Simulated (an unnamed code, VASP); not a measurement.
One calculation of RePb2, two programs

```
CELL_PARAMETERS angstrom
-1.95533 1.95533 4.79667
1.95533 -1.95533 4.79667
1.95533 1.95533 -4.79667
ATOMIC_POSITIONS crystal
Re 0.00000 0.00000 0.00000
Pb 0.66500 0.66500 0.00000
Pb 0.33500 0.33500 0.00000
```

Alike in both runs: task relaxation of cell and atoms; functional PBE; k mesh 6 × 6 × 6; occupations gaussian, width 0.1 eV; no spin polarisation.

|  | VASP | unnamed code |
| --- | --- | --- |
| version | VASP 6.6.1 | unnamed code |
| potentials or method | VASP PAW PBE potentials, release 64 (Re_sv_GW, Pb_d) | scalar-relativistic, plane waves, PAW |
| plane-wave cutoff (eV) | 560 | 420 |
| valence electrons in the cell | 43 | 43 |

```tsv
	VASP	unnamed code	unnamed code less VASP
gap on the k mesh at the Fermi level, each at its own relaxed structure (eV)	none	none	-
relaxed volume (Å³/atom)	23.85	25.02	+1.162
relaxed length of the cell vector where the two differ most in proportion (Å)	7.071	7.650	+0.5787
```

A gap of «none» marks a metal or a gap that the smearing closes. One of these differences is far larger than is usual between the two programs; its cause wasn't traced.

The k mesh is coarse, so the values compare programs but aren't converged. Spin-orbit coupling is off throughout.

Run times:

|  | VASP | unnamed code |
| --- | --- | --- |
| wall time | not given | 95 s |
| run on | 1 core | 1 thread |
| processor | Intel Xeon Platinum 8259CL (Skylake/Cascade Lake) | Arm Neoverse V1 |
| launch command | `mpirun -np 1 vasp_std > vasp.out` | `dft run input.yaml --threads 1 --pin off --max-ram 2560MiB --backend cpu --events-out ev --progress --plain --runs-dir out` |

Each time is that of a single run on a shared host, so it is rough. The unnamed code's time covers its whole relaxation, of 23 steps. The unnamed code was a development build. These times show the scale of the cost.
